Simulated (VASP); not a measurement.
A run of VASP 6.6.1:

Contents of INCAR:

```
ALGO = Normal
EDIFF = 1E-6
EDIFFG = -0.04
ENCUT = 600
GGA = PE
IBRION = 2
ISIF = 3
ISMEAR = 0
LASPH = T
LCHARG = F
LREAL = F
LWAVE = F
NELM = 100
NSW = 90
PREC = Accurate
SIGMA = 0.1
```

Contents of KPOINTS:

```
k-points
0
Gamma
  3 3 6
```

File POSCAR:

```
Sc3NbO2
1.0
    6.1026121828      0.0000000000      0.0000000000
   -3.0513060914      5.2850171798      0.0000000000
    0.0000000000      0.0000000000      2.7552819019
Sc Nb O
3 1 2
Direct
    0.5000000000      0.5000000000      0.5000000000
    0.5000000000      0.0000000000      0.5000000000
    0.0000000000      0.5000000000      0.5000000000
    0.0000000000      0.0000000000      0.0000000000
    0.6666666667      0.3333333333      0.0000000000
    0.3333333333      0.6666666667      0.0000000000
```

Potentials or basis: VASP PAW PBE potentials, release 64 (Sc_sv, Nb_sv, O).

Launch:

```bash
$ cat potpaw_PBE.64/Sc_sv/POTCAR potpaw_PBE.64/Nb_sv/POTCAR potpaw_PBE.64/O/POTCAR > POTCAR
$ mpirun -np 1 vasp_std > vasp.out
```

Hardware: 1 thread of Intel Xeon 8481C (shared host).

Q: Estimate the wall time of this run.

A: Run time: 2.5 min on 1 thread of Intel Xeon 8481C (shared host), peak memory 0.27 GiB. Counts: scf iterations 35, k points 12, ion steps 3.
